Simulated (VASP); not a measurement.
Set up this calculation in VASP 6.6.1, as the native input.

```yaml
Task: single point
Functional: PBE
Potentials_or_basis: VASP PAW PBE potentials, release 64 (Pd, F)
Cutoff: 520 eV
k_mesh: 4 × 4 × 4
Occupations: gaussian, width 0.1 eV
Spin: no spin polarisation
Dipole_correction: no
Further_INCAR_settings: ALGO = Normal; EDIFF = 1e-06; NBANDS = 50
```

The structure of Pd3F7 lies in POSCAR:

```
Pd3F7
1.0
    2.8768403988     -6.8539927057      0.0000000000
    2.8768403988      6.8539927057      0.0000000000
    0.0000000000      0.0000000000      4.0515943909
Pd F
3 7
Direct
    0.0000000000      0.0000000000      0.0000000000
    0.5000000000      0.0000000000      0.0000000000
    0.0000000000      0.5000000000      0.0000000000
    0.0000000000      0.0000000000      0.5000000000
    0.3525540238      0.1465538340      0.0000000000
    0.6474459762      0.8534461660      0.0000000000
    0.1465538340      0.3525540238      0.0000000000
    0.8534461660      0.6474459762      0.0000000000
    0.5000000000      0.0000000000      0.5000000000
    0.0000000000      0.5000000000      0.5000000000
```

The cell was generated, and may not be a known phase.

These files were run (other wordings do the same):

INCAR

```
PREC     = Accurate       # precision mode
ENCUT    = 520            # plane-wave cutoff, eV
EDIFF    = 1E-6           # SCF threshold, eV
ISMEAR   = 0              # smearing method
SIGMA    = 0.1            # smearing width, eV
LREAL    = F              # projectors in reciprocal space
LASPH    = T              # aspherical terms in the spheres
NELM     = 100            # most SCF steps
ALGO     = Normal         # electronic algorithm
ISIF     = 2              # what is computed and relaxed
LWAVE    = F              # write WAVECAR
LCHARG   = F              # write CHGCAR
GGA      = PE             # functional
NBANDS   = 50             # bands
```

KPOINTS

```
Automatic mesh
0
Gamma
  4 4 4
```

Potentials or basis: VASP PAW PBE potentials, release 64 (Pd, F).

Launch:

```sh
$ cat potpaw_PBE.64/Pd/POTCAR potpaw_PBE.64/F/POTCAR > POTCAR
$ mpirun -np 1 vasp_std > vasp.out
```

Results of the run:

| Quantity | Value |
| --- | --- |
| Pressure | -0.2 GPa |
| Largest force | 0.037 eV/Å |
| Band gap on the k mesh | zero (an odd number of electrons rules out a gap without spin polarisation) |

Caveat: the k points lie up to 0.39 Å⁻¹ apart, too coarse for converged energies and pressures of a metal; an odd number of electrons without spin polarisation forces a metal; a magnetic or distorted state may lie lower.

It took 2.2 min on 1 thread of Intel(R) Xeon(R) 6975P-C (Granite Rapids) (shared host), peak memory 0.35 GiB.
